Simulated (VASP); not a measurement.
Be:

```
Be
1.0
    -1.98325    1.98325    1.08285
     1.98325   -1.98325    1.08285
     1.98325    1.98325   -1.08285
Be
2
Direct
  0.00000 0.00000 0.00000
  0.75000 0.25000 0.50000
```

```yaml
Program: VASP 6.6.1
Task: relaxation of cell and atoms
Functional: LDA
Potentials_or_basis: VASP PAW LDA potentials, release 64 (Be)
Cutoff: 600 eV
k_mesh: 16 × 16 × 11
Occupations: fermi-dirac, width 0.1 eV
Spin: no spin polarisation
```

At the start: pressure 3.5 GPa; volume 8.52 Å³/atom.

**Question.** How do energy, volume and symmetry change on relaxing?

**Answer.** Over 42 steps the energy falls by 801.9 meV/atom and the volume is 7.57 Å³/atom (-11.1 %); space group I4_1/amd (No. 141, to 0.1 Å) before, P6_3/mmc (No. 194, to 0.1 Å).

The path:
| step | energy change (eV) | largest force (eV/Å) | pressure (GPa) | volume (Å³) |
| --- | --- | --- | --- | --- |
| 1 | 0.0000 | 0.0054 | 3.46 | 17.04 |
| 3 | -0.0758 | 0.0363 | 1.39 | 17.69 |
| 5 | -0.0777 | 0.0428 | 0.04 | 17.96 |
| 7 | -0.0800 | 0.0636 | -0.96 | 18.15 |
| 9 | -0.1285 | 0.2320 | -4.22 | 18.74 |
| 11 | -0.6078 | 0.4798 | -15.68 | 20.53 |
| 13 | -0.6575 | 0.3880 | -17.73 | 20.86 |
| 15 | -0.6519 | 0.4132 | -17.51 | 20.82 |
| 17 | -0.6525 | 0.4059 | -17.62 | 20.84 |
| 19 | -0.6533 | 0.3756 | -18.01 | 20.94 |
| 21 | -0.6539 | 0.3839 | -17.90 | 20.91 |
| 23 | -0.6590 | 0.3808 | -17.87 | 20.88 |
| 25 | -0.6795 | 0.3682 | -17.75 | 20.77 |
| 27 | -0.7611 | 0.3152 | -17.25 | 20.32 |
| 29 | -1.0766 | 0.0624 | -14.39 | 18.56 |
| 31 | -0.9710 | 0.0216 | 45.63 | 12.03 |
| 33 | -1.5197 | 0.2375 | 4.32 | 14.76 |
| 35 | -1.5864 | 0.0268 | 4.28 | 14.67 |
| 37 | -1.5990 | 0.0190 | 2.12 | 14.90 |
| 39 | -1.6035 | 0.0336 | -0.29 | 15.18 |
| 41 | -1.6037 | 0.0162 | 0.16 | 15.13 |
| 42 | -1.6037 | 0.0078 | 0.09 | 15.14 |

Final structure:
```
CELL_PARAMETERS angstrom
-1.49830 1.23476 1.09988
1.23476 -1.49830 1.09988
2.71168 2.71168 -1.61118
ATOMIC_POSITIONS crystal
Be 0.95812 0.04188 0.00000
Be 0.79188 0.20812 0.50000
```

Caveat: a cell axis changed by over 15 % at a fixed basis, so the end point is rough.

Run time: the LDA cell relaxation behind this (2 atoms in its input) needed 25 min of wall time on one MPI rank of Intel Xeon Platinum 8124M (Skylake/Cascade Lake). Command: `mpirun -np 1 vasp_std > vasp.out`. The host was shared with other jobs.
